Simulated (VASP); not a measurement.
HfN, 2 atoms in the cell. It takes space group Fm-3m (No. 225, cubic). The conventional cell has a = 4.654 Å, b = 4.654 Å, c = 4.654 Å, α = 90.00°, β = 90.00°, γ = 90.00°. Hf (site symmetry m-3m) has 6 N at 2.33 Å within 3.1 Å. N (site symmetry m-3m) has 6 Hf at 2.33 Å within 3.1 Å.  This cell differs from its parent crystal: strain +0.030 along x and y, +0.030 along z.

| Property | Result |
| --- | --- |
| Program | VASP 6.6.1 |
| Task | single point |
| Functional | r2SCAN |
| Potentials or basis | VASP PAW PBE potentials, release 64 (Hf_pv, N) |
| Cutoff | 520 eV |
| k mesh | 18 × 18 × 18 |
| Occupations | gaussian, width 0.15 eV |
| Spin | no spin polarisation |
| Dipole correction | no |
| Further INCAR settings | ALGO = Normal; EDIFF = 1e-06; NBANDS = 14 |

Potentials or basis: VASP PAW PBE potentials, release 64 (Hf_pv, N).

Command:

```console
$ cat potpaw_PBE.64/Hf_pv/POTCAR potpaw_PBE.64/N/POTCAR > POTCAR
$ cp INCAR.step1 INCAR
$ mpirun -np 1 vasp_std > vasp.out
$ cp INCAR.step2 INCAR
$ mpirun -np 1 vasp_std > vasp.out
```

Hardware: 1 thread of Oxide Virtual Turin-like Processor, with other jobs on the host.

Question: How long does it take, and how much memory?

Answer: It took 4.1 min on 1 thread of Oxide Virtual Turin-like Processor, on a shared host, peak memory 0.17 GiB. Counts: k points 195.
